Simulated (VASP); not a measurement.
# Co (P6_3/mmc) in VASP: single point with PBE

Aim: the single point of Co with PBE.

Program: VASP 6.6.1. These are calculated values, not measurements. Logs are shortened: lines on timing, memory, paths and dates and some standing lists are left out, and cuts for length are marked.

**1. The cell of the first run**

The structure is hexagonal, space group P6_3/mmc (No. 194). The conventional cell has a = 2.503 Å, b = 2.503 Å, c = 4.063 Å, α = 90.00°, β = 90.00°, γ = 120.00°. Co (site symmetry -6m2) has 12 Co at 2.49 to 2.50 Å within 3.3 Å.

**2. Single point, PBE, non-collinear spin, typed start**

The input, INCAR:

```
PREC = Accurate
ENCUT = 600
EDIFF = 1E-6
ISMEAR = 0
SIGMA = 0.1
LREAL = False
LASPH = True
NELM = 200
ALGO = Normal
ISIF = 2
LWAVE = False
LCHARG = False
LNONCOLLINEAR = True
MAGMOM = 1.768 0 0.337 -1.768 0 0.337
LORBIT = 11
LMAXMIX = 4
GGA = PE
NBANDS = 30
GGA_COMPAT = False
```

The input, KPOINTS:

```
Automatic mesh
0
Gamma
  4 4 2
```

The input, POSCAR:

```
Co
1.0
    2.5033271177      0.0000000000      0.0000000000
   -1.2516635589      2.1679448776      0.0000000000
    0.0000000000      0.0000000000      4.0630387084
Co
2
Direct
    0.3333333330      0.6666666670      0.2500000000
    0.6666666670      0.3333333330      0.7500000000
```

Potentials or basis: VASP PAW PBE potentials, release 64 (Co).

Launch:

```sh
cat potpaw_PBE.64/Co/POTCAR > POTCAR
mpirun -np 1 vasp_ncl > vasp.out
```

OUTCAR:

```text
PREC = Accurate
   ENCUT = 600
   EDIFF = 1E-6
   ISMEAR = 0
   LREAL = False
   LASPH = True
   NELM = 200
   ISIF = 2
   LNONCOLLINEAR = True
   LORBIT = 11
   GGA = PE

 ion  position               nearest neighbor table
   1  0.333  0.667  0.250-   2 2.49   2 2.49   2 2.49   2 2.49   2 2.49   2 2.49
   2  0.667  0.333  0.750-   1 2.49   1 2.49   1 2.49   1 2.49   1 2.49   1 2.49

  LATTYP: Found a hexagonal cell.
 ALAT       =     2.5033271177
 C/A-ratio  =     1.6230554448

  Lattice vectors:

 A1 = (   2.5033271177,   0.0000000000,   0.0000000000)
 A2 = (  -1.2516635589,   2.1679448776,   0.0000000000)
 A3 = (   0.0000000000,   0.0000000000,   4.0630387084)

Analysis of symmetry for initial positions (statically):
=====================================================================
 Subroutine PRICEL returns:
 Original cell was already a primitive cell.

 Routine SETGRP: Setting up the symmetry group for a
 hexagonal supercell.

 Subroutine GETGRP returns: Found 24 space group operations
 (whereof 12 operations were pure point group operations)
 out of a pool of 24 trial point group operations.

The static configuration has the point symmetry D_3d.
 The point group associated with its full space group is D_6h.

Analysis of symmetry for dynamics (positions and initial velocities):
=====================================================================
 Subroutine PRICEL returns:
 Original cell was already a primitive cell.

 Routine SETGRP: Setting up the symmetry group for a
 hexagonal supercell.

 Subroutine GETGRP returns: Found 24 space group operations
 (whereof 12 operations were pure point group operations)
 out of a pool of 24 trial point group operations.

The dynamic configuration has the point symmetry D_3d.
 The point group associated with its full space group is D_6h.

Analysis of structural, dynamic, and magnetic symmetry:
=====================================================================
 Subroutine PRICEL returns:
 Original cell was already a primitive cell.

 Routine SETGRP: Setting up the symmetry group for a
 hexagonal supercell.

 Subroutine GETGRP returns: Found  2 space group operations
 (whereof  1 operations were pure point group operations)
 out of a pool of 24 trial point group operations.

The overall configuration has the point symmetry C_1 .
 The point group associated with its full space group is C_2 .

 Subroutine INISYM returns: Found  2 space group operations
 (whereof  1 operations are pure point group operations),
 and found     1 'primitive' translations

----------------------------------------------------------------------------------------

                                     Primitive cell

  volume of cell :      22.0504

  direct lattice vectors                    reciprocal lattice vectors
     2.503327118  0.000000000  0.000000000     0.399468369  0.230633170  0.000000000
    -1.251663559  2.167944878  0.000000000     0.000000000  0.461266340  0.000000000
     0.000000000  0.000000000  4.063038708     0.000000000  0.000000000  0.246121209

  length of vectors
     2.503327118  2.503327117  4.063038708     0.461266340  0.461266340  0.246121209

  position of ions in fractional coordinates (direct lattice)
     0.333333333  0.666666667  0.250000000
     0.666666667  0.333333333  0.750000000

  ion indices of the primitive-cell ions
   primitive index   ion index
                 1           1
                 2           2

----------------------------------------------------------------------------------------

 KPOINTS: Automatic mesh

Automatic generation of k-mesh.
 Grid dimensions read from file:
 generate k-points for:    4    4    2

 Generating k-lattice:

  Cartesian coordinates                     Fractional coordinates (reciprocal lattice)
     0.099867092  0.057658293  0.000000000     0.250000000 -0.000000000  0.000000000
     0.000000000  0.115316585  0.000000000     0.000000000  0.250000000  0.000000000
     0.000000000  0.000000000  0.123060605     0.000000000  0.000000000  0.500000000

  Length of vectors
     0.115316585  0.115316585  0.123060605

  Shift w.r.t. Gamma in fractional coordinates (k-lattice)
     0.000000000  0.000000000  0.000000000

 Subroutine IBZKPT returns following result:
 ===========================================

 Found     20 irreducible k-points:

 Following reciprocal coordinates:
            Coordinates               Weight
  0.000000  0.000000  0.000000      1.000000
  0.250000 -0.000000  0.000000      2.000000
  0.000000  0.250000  0.000000      2.000000
 -0.250000  0.250000  0.000000      2.000000
  0.500000 -0.000000  0.000000      1.000000
  0.000000  0.500000  0.000000      1.000000
[... 12 lines left out ...]
 -0.250000  0.500000  0.500000      2.000000
  0.500000  0.250000  0.500000      2.000000
   k-points           NKPTS =     20   k-points in BZ     NKDIM =     20   number of bands    NBANDS=     30
   number of dos      NEDOS =    301   number of ions     NIONS =      2
   total plane-waves  NPLWV =  12800
   dimension x,y,z NGX =    20 NGY =   20 NGZ =   32
   dimension x,y,z NGXF=    40 NGYF=   40 NGZF=   64
   ions per type =               2
   NGX,Y,Z   is equivalent  to a cutoff of  13.28, 13.28, 13.09 a.u.
   NGXF,Y,Z  is equivalent  to a cutoff of  26.56, 26.56, 26.19 a.u.
 SYSTEM =  unknown system
   PREC   = accura    normal or accurate (medium, high low for compatibility)
   ISTART =      0    job   : 0-new  1-cont  2-samecut
   ICHARG =      2    charge: 1-file 2-atom 10-const
   ISPIN  =      1    spin polarized calculation?
   LNONCOLLINEAR =      T non collinear calculations
   LSORBIT =      F    spin-orbit coupling
   LASPH  =      T    aspherical Exc in radial PAW
   ENCUT  =  600.0 eV  44.10 Ry    6.64 a.u.   5.00  5.00  8.11*2*pi/ulx,y,z
   NELM   =    200;   NELMIN=  2; NELMDL= -5     # of ELM steps
   EDIFF  = 0.1E-05   stopping-criterion for ELM
   LREAL  =      F    real-space projection
   EDIFFG = 0.1E-04   stopping-criterion for IOM
   NSW    =      0    number of steps for IOM
   IBRION =     -1    ionic relax: 0-MD 1-quasi-New 2-CG
   NFREE  =      0    steps in history (QN), initial steepest desc. (CG)
   ISIF   =      2    stress and relaxation
   ISYM   =      2    0-nonsym 1-usesym 2-fastsym
   POTIM  = 0.5000    time-step for ionic-motion
   TEBEG  =    0.0;   TEEND  =   0.0 temperature during run
   PSTRESS=    0.0 pullay stress
   NELECT =      18.0000    total number of electrons
   NUPDOWN=      -1.0000    fix difference up-down
   EMIN   =  10.00;   EMAX   =-10.00  energy-range for DOS
   EFERMI =   0.00;   METHOD = LEGACY
   ISMEAR =     0;   SIGMA  =   0.10  broadening in eV -4-tet -1-fermi 0-gaus
   EFERMI_NEDOS =   21; number of points for ismear=-14 and -15
   IALGO  =     38    algorithm
   IMIX   =      4    mixing-type and parameters
     AMIX     =   0.40;   BMIX     =  1.00
     AMIX_MAG =   1.60;   BMIX_MAG =  1.00
  volume/ion in A,a.u.               =      11.03        74.40
  Fermi-wavevector in a.u.,A,eV,Ry     =   1.530007  2.891294 31.850167  2.340921
  Thomas-Fermi vector in A             =   2.637549
   LORBIT       =     11    0 simple, 1 ext, 2 COOP (PROOUT), +10 PAW based schemes
   GGA     = PE    functional components
   LHFCALC =     F    Hartree Fock is set to
   AEXX    =    0.0000 exact exchange contribution
   IVDW    =     0    specifies the selected vdW correction
   LEPSILON=     F    determine dielectric tensor
   LRPA    =     F    only Hartree local field effects (RPA)
 Gauss-broadening in eV      SIGMA  =   0.10
  energy-cutoff  :      600.00
  volume of cell :       22.05
 maximum number of plane-waves:      1488
   NGX =  9   NGY =  9   NGZ = 17

 number of electron      17.9999996 magnetization       0.0000000      0.0000000      0.0132944

 number of electron      17.9999997 magnetization      -0.0000000      0.0000000      0.0008943

 number of electron      17.9999997 magnetization      -0.0000000      0.0000000     -0.0041402

 number of electron      17.9999997 magnetization      -0.0000000     -0.0000000     -0.0018495

 Free energy of the ion-electron system (eV)
  ---------------------------------------------------
  ext. energy  EPLUGINS =         0.00000000
  ---------------------------------------------------
  free energy    TOTEN  =       -13.72044027 eV

  energy without entropy =      -13.69648790  energy(sigma->0) =      -13.70846409

 E-fermi :  10.0572     XC(G=0): -13.3237

 val. band max:       10.0171357511   @ k =   0.0000   0.0000   0.0000
 cond. band min:      10.0726726166   @ k =   0.2500   0.2500   0.0000
 fundamental gap:      0.0555368654
 Fermi energy:        10.0572250140

 k-point     1 :       0.0000    0.0000    0.0000
  band No.  band energies     occupation
      1       1.2021      1.00000
      2       1.2023      1.00000
      3       5.4100      1.00000
      4       5.4108      1.00000
      5       8.1503      1.00000
      6       8.1515      1.00000
[... 22 lines left out ...]
     29      34.4982      0.00000
     30      34.4985      0.00000

 k-point     2 :       0.2500   -0.0000    0.0000
  band No.  band energies     occupation
      1       3.2184      1.00000
      2       3.2187      1.00000
      3       6.2932      1.00000
      4       6.2941      1.00000
      5       7.0960      1.00000
      6       7.0969      1.00000
[... 22 lines left out ...]
     29      27.9410      0.00000
     30      27.9413      0.00000

 k-point     3 :       0.0000    0.2500    0.0000
  band No.  band energies     occupation
      1       3.2184      1.00000
      2       3.2187      1.00000
      3       6.2932      1.00000
      4       6.2941      1.00000
      5       7.0960      1.00000
      6       7.0969      1.00000
[... 22 lines left out ...]
     29      27.9410      0.00000
     30      27.9413      0.00000

 k-point     4 :      -0.2500    0.2500    0.0000
  band No.  band energies     occupation
      1       3.2184      1.00000
      2       3.2187      1.00000
      3       6.2932      1.00000
      4       6.2941      1.00000
      5       7.0960      1.00000
      6       7.0969      1.00000
[... 22 lines left out ...]
     29      27.9410      0.00000
     30      27.9413      0.00000

 k-point     5 :       0.5000   -0.0000    0.0000
  band No.  band energies     occupation
      1       5.7855      1.00000
      2       5.7863      1.00000
      3       5.9214      1.00000
      4       5.9224      1.00000
      5       6.2016      1.00000
      6       6.2026      1.00000
[... 22 lines left out ...]
     29      22.7971      0.00000
     30      22.7977      0.00000
[... 394 lines left out ...]
     29      28.3068      0.00000
     30      28.3068      0.00000

 k-point    18 :       0.2500    0.2500    0.5000
  band No.  band energies     occupation
      1       6.1972      1.00000
      2       6.1972      1.00000
      3       6.1982      1.00000
      4       6.1982      1.00000
      5       7.3327      1.00000
      6       7.3327      1.00000
[... 22 lines left out ...]
     29      21.6031      0.00000
     30      21.6031      0.00000

 k-point    19 :      -0.2500    0.5000    0.5000
  band No.  band energies     occupation
      1       6.1972      1.00000
      2       6.1972      1.00000
      3       6.1982      1.00000
      4       6.1982      1.00000
      5       7.3327      1.00000
      6       7.3327      1.00000
[... 22 lines left out ...]
     29      21.6031      0.00000
     30      21.6031      0.00000

 k-point    20 :       0.5000    0.2500    0.5000
  band No.  band energies     occupation
      1       6.1972      1.00000
      2       6.1972      1.00000
      3       6.1982      1.00000
      4       6.1982      1.00000
      5       7.3327      1.00000
      6       7.3327      1.00000
[... 22 lines left out ...]
     29      21.6031      0.00000
     30      21.6031      0.00000

------------------------ aborting loop because EDIFF is reached ----------------------------------------

  FORCE on cell =-STRESS in cart. coord.  units (eV):
  Direction    XX          YY          ZZ          XY          YZ          ZX
  --------------------------------------------------------------------------------------
  -------------------------------------------------------------------------------------
  Total       -2.6392614     -2.6392872     -1.5237047     -0.0000181      0.0000000      0.0000000
  in kB     -191.7680190   -191.7698973   -110.7119764     -0.0013161      0.0000000      0.0000000
  external PRESSURE =    -164.7499642 kB  Pullay stress =       0.0000000 kB

 VOLUME and BASIS-vectors are now :
 -----------------------------------------------------------------------------
  energy-cutoff  :      600.00
  volume of cell :       22.05
      direct lattice vectors                 reciprocal lattice vectors
     2.503327118  0.000000000  0.000000000     0.399468369  0.230633170  0.000000000
    -1.251663559  2.167944878  0.000000000     0.000000000  0.461266340  0.000000000
     0.000000000  0.000000000  4.063038708     0.000000000  0.000000000  0.246121209

 POSITION                                       TOTAL-FORCE (eV/Angst)
 -----------------------------------------------------------------------------------
     -0.00000      1.44530      1.01576         0.000004     -0.000002      0.000000
      1.25166      0.72265      3.04728        -0.000004      0.000002      0.000000
 -----------------------------------------------------------------------------------
    total drift:                               -0.000000      0.000000      0.000001

  FREE ENERGIE OF THE ION-ELECTRON SYSTEM (eV)
  ---------------------------------------------------
  free  energy   TOTEN  =       -13.7204402739 eV

  energy  without entropy=      -13.6964878998  energy(sigma->0) =      -13.70846409

 total charge

# of ion       s       p       d       tot
------------------------------------------
    1        0.472   0.494   7.277   8.242
    2        0.472   0.494   7.277   8.242
--------------------------------------------------
tot          0.943   0.987  14.555  16.485

 magnetization (x)

# of ion       s       p       d       tot
------------------------------------------
    1        0.000   0.000  -0.001  -0.001
    2       -0.000  -0.000   0.001   0.001
--------------------------------------------------
tot          0.000   0.000   0.000   0.000

 magnetization (y)

# of ion       s       p       d       tot
------------------------------------------
    1       -0.000  -0.000   0.000   0.000
    2        0.000   0.000  -0.000  -0.000
--------------------------------------------------
tot          0.000   0.000   0.000   0.000

 magnetization (z)

# of ion       s       p       d       tot
------------------------------------------
    1        0.000   0.000  -0.002  -0.002
    2        0.000   0.000  -0.002  -0.002
--------------------------------------------------
tot          0.000   0.000  -0.003  -0.003
```

Wall time 2.3 min (1 thread of Intel Xeon Platinum 8488C (Sapphire Rapids), shared host); peak memory 0.2 GiB.

What came out:

```
Free energy                                           : -13.7204 eV
Pressure                                              : -16.5 GPa
Band gap on the k mesh                                : zero (bands 18 and 19 overlap by 0.92 eV)
Net moment                                            : 0.00 μB per cell
Valence electrons inside the program's atomic spheres : Co 8.24
```

Stress tensor (GPa, compression positive):
```
-19.18   0.00   0.00
  0.00 -19.18   0.00
  0.00   0.00 -11.07
```

Levels at points of the mesh, in eV from the Fermi level:
| k point | band 12 | band 13 | band 14 | band 15 | band 16 | band 17 | band 18 | band 19 | band 20 | band 21 |
| --- | --- | --- | --- | --- | --- | --- | --- | --- | --- | --- |
| (0.00, 0.00, 0.00) | -1.52 | -1.52 | -1.52 | -1.15 | -1.15 | -1.15 | -1.15 | -0.18 | -0.18 | -0.04 |
| (0.50, 0.00, 0.00) | -1.85 | -1.50 | -1.50 | 0.11 | 0.11 | 0.19 | 0.19 | 0.26 | 0.26 | 1.73 |
| (0.00, 0.50, 0.00) | -1.85 | -1.50 | -1.50 | 0.11 | 0.11 | 0.19 | 0.19 | 0.26 | 0.26 | 1.73 |
| (0.50, 0.50, 0.00) | -1.85 | -1.50 | -1.50 | 0.11 | 0.11 | 0.19 | 0.19 | 0.26 | 0.26 | 1.73 |
| (0.00, 0.00, 0.50) | -1.90 | -1.90 | -1.90 | -1.90 | -1.90 | -0.35 | -0.35 | -0.35 | -0.35 | -0.35 |
| (0.50, 0.00, 0.50) | -1.03 | -0.44 | -0.44 | -0.44 | -0.44 | 0.20 | 0.20 | 0.21 | 0.21 | 1.73 |
| (0.00, 0.50, 0.50) | -1.03 | -0.44 | -0.44 | -0.44 | -0.44 | 0.20 | 0.20 | 0.21 | 0.21 | 1.73 |
| (0.50, 0.50, 0.50) | -1.03 | -0.44 | -0.44 | -0.44 | -0.44 | 0.20 | 0.20 | 0.21 | 0.21 | 1.73 |

Moments on the atoms (μB; x, y, z):
```
Co  0.00 0.00 0.00
Co  0.00 0.00 0.00
```

Caveat: the k points lie up to 0.77 Å⁻¹ apart, too coarse for converged energies and pressures of a metal.

The gap in the log of VASP goes by the Fermi energy; the results here count the filled bands.